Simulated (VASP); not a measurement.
Input of a VASP 6.6.1 run:

Contents of INCAR:

```
SYSTEM = SiC
PREC = Accurate
ENCUT = 600
EDIFF = 1E-6
ISMEAR = -1
SIGMA = 0.01
LREAL = Auto
LASPH = .TRUE.
NELM = 120
ALGO = Normal
ISIF = 2
LWAVE = .FALSE.
LCHARG = .TRUE.
GGA = PE
LELF = .TRUE.
LVHAR = .TRUE.
NBANDS = 86
GGA_COMPAT = .FALSE.
```

The input KPOINTS:

```
Automatic mesh
0
Gamma
  1 1 1
  0.25 0.25 0.25
```

POSCAR

```
SiC
1.0
    6.1879230300      0.0000000560      0.0000000000
   -3.0939615635      5.3588985120      0.0000000000
    0.0000000000      0.0000000000     10.1287833600
Si C
16 16
Direct
    0.3345557763      0.1657348999      0.9375833803
    0.1657348999      0.3345557763      0.4375833803
    0.0009727514     -0.0013524553      0.6875845531
   -0.0013524553      0.0009727514      0.1875845531
    0.3345557763      0.6657348999      0.9375833803
    0.1657348999      0.8345557763      0.4375833803
    0.0009727514      0.4986475447      0.6875845531
   -0.0013524553      0.5009727514      0.1875845531
    0.8345557763      0.1657348999      0.9375833803
    0.6657348999      0.3345557763      0.4375833803
    0.5009727514     -0.0013524553      0.6875845531
    0.4986475447      0.0009727514      0.1875845531
    0.8345557763      0.6657348999      0.9375833803
    0.6657348999      0.8345557763      0.4375833803
    0.5009727514      0.4986475447      0.6875845531
    0.4986475447      0.5009727514      0.1875845531
    0.3351518761      0.1645618365      0.7501244826
    0.1645618365      0.3351518761      0.2501244826
   -0.0001746882      0.0005500033      0.5007065840
    0.0005500033     -0.0001746882      0.0007065840
    0.3351518761      0.6645618365      0.7501244826
    0.1645618365      0.8351518761      0.2501244826
   -0.0001746882      0.5005500033      0.5007065840
    0.0005500033      0.4998253118      0.0007065840
    0.8351518761      0.1645618365      0.7501244826
    0.6645618365      0.3351518761      0.2501244826
    0.4998253118      0.0005500033      0.5007065840
    0.5005500033     -0.0001746882      0.0007065840
    0.8351518761      0.6645618365      0.7501244826
    0.6645618365      0.8351518761      0.2501244826
    0.4998253118      0.5005500033      0.5007065840
    0.5005500033      0.4998253118      0.0007065840
```

Potentials or basis: VASP PAW PBE potentials, release 64 (Si, C).

The run is started by

```bash
$ cat potpaw_PBE.64/Si/POTCAR potpaw_PBE.64/C/POTCAR > POTCAR
$ mpirun -np 1 vasp_std > vasp.out
```

Q: Estimate the pressure.

A: -1.4 GPa.

Q: What does it give for the largest force?

A: 0.174 eV/Å.

Q: Predict the band gap on the k mesh.

A: 4.17 eV.

Stress tensor (GPa, compression positive):
```
-2.97 -0.57  0.00
-0.57 -3.62 -0.01
 0.00 -0.01  2.49
```

Caveat: the k points lie up to 0.59 Å⁻¹ apart; a shifted mesh leaves out Γ, where band edges can lie. A k mesh can miss the band edges.

The PBE single point behind this (32 atoms in its input) took 3.1 min (wall time) on one MPI rank of Intel Xeon Platinum 8375C (Ice Lake). The host was shared with other jobs, which can slow a run.
